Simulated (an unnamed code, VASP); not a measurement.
**Li2ClF in VASP and in the unnamed code**

```xyz
4
Lattice="3.3431 0.0000 0.0000 0.0000 3.3431 0.0000 0.0000 0.0000 4.6013" Properties=species:S:1:pos:R:3 pbc="T T T"
F     0.0000    0.0000    0.0000
Li    0.0000    0.0000    2.3006
Li    1.6716    1.6716    0.0000
Cl    1.6716    1.6716    2.3006
```

Alike in both runs: task single point; functional HSE06; k mesh 4 × 4 × 4; occupations fermi-dirac, width 0.2 eV; no spin polarisation.

|  | VASP | unnamed code |
| --- | --- | --- |
| version | VASP 6.6.1 | unnamed code |
| potentials or method | VASP PAW PBE potentials, release 64 (F, Li_sv, Cl) | plane waves |
| plane-wave cutoff (eV) | 520 | 420 |
| valence electrons in the cell | 20 | 20 |

The unnamed code gave:

| Item | Value |
| --- | --- |
| gap on the k mesh at the Fermi level (eV) | 8.06 |

**Question.** What did VASP give for the same quantities?

**Answer.** gap on the k mesh at the Fermi level (eV): 8.05.

The functional is the same, so the differences come from potentials, cutoffs and numerics. The unnamed code's warnings: stress exchange threshold loose, stress scf threshold loose.

The k mesh is coarse, so the values compare programs but aren't converged. Noted on VASP's run: the cutoff is under 1.25 times that of the potentials, so the pressure is a little rough.

How long it took:

|  | VASP | unnamed code |
| --- | --- | --- |
| wall time | not given | 7.1 s |
| run on | 1 core | 4 threads |
| processor | Intel Xeon Platinum 8559C (Emerald Rapids) | Intel Xeon 6975P-C (Granite Rapids) |
| launch command | `mpirun -np 1 vasp_std > vasp.out` | `dft run input.yaml --threads 4 --pin off --max-ram 3686MiB --backend cpu --events-out ev --progress --plain --runs-dir out` |

Each time is that of a single run on a host shared with other jobs, which can slow it. A time includes anything else that the run computed. The unnamed code was a development build.
